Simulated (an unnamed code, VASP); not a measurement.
## Two plane-wave programs on Si5P

```
CELL_PARAMETERS angstrom
5.42715 0.00000 0.00000
-2.71357 4.70005 0.00000
0.00000 0.00000 4.09651
ATOMIC_POSITIONS crystal
Si 0.33333 0.66667 0.00000
Si 0.66667 0.33333 0.00000
Si 0.50000 0.00000 0.50000
Si 0.50000 0.50000 0.50000
Si 0.00000 0.50000 0.50000
P 0.00000 0.00000 0.00000
```

Change from the starting cell: species swapped into the SmFe5 type (P6/mmm, No. 191).

Alike in both runs: task single point; functional PBE; k mesh 6 × 6 × 4; occupations gaussian, width 0.1 eV; no spin polarisation.

```csv
,VASP,unnamed code
version,VASP 6.6.1,unnamed code
potentials or method,"VASP PAW PBE potentials, release 64 (Si, P)","scalar-relativistic, plane waves, PAW"
plane-wave cutoff (eV),520,420
valence electrons in the cell,25,25
```

VASP gave:

- gap on the k mesh at the Fermi level (eV): none
- pressure (GPa): -5.4
- traceless stress, the component that is largest in VASP (GPa): -2.26

Q: Which values does the unnamed code return?

A: gap on the k mesh at the Fermi level (eV): none; pressure (GPa): -5.4; traceless stress, the component that is largest in VASP (GPa): -2.25.

A gap of «none» marks a metal or a gap that the smearing closes. With one functional, cell and mesh, what is left measures potentials, basis and numerics.

The k mesh is coarse, so the values compare programs but aren't converged.

Cost of the runs:

|  | VASP | unnamed code |
| --- | --- | --- |
| wall time | not given | 3 s |
| run on | 1 core | 1 thread |
| processor | Intel Xeon 8259CL | Intel Xeon at 2.7 GHz |
| launch command | `mpirun -np 1 vasp_std > vasp.out` | `dft run input.yaml --threads 1 --pin off --max-ram 2560MiB --backend cpu --events-out ev --progress --plain --runs-dir out` |

Each run was timed once on a host shared with other jobs, which can slow it. A run may also have computed things that aren't shown. The unnamed code was a development build.
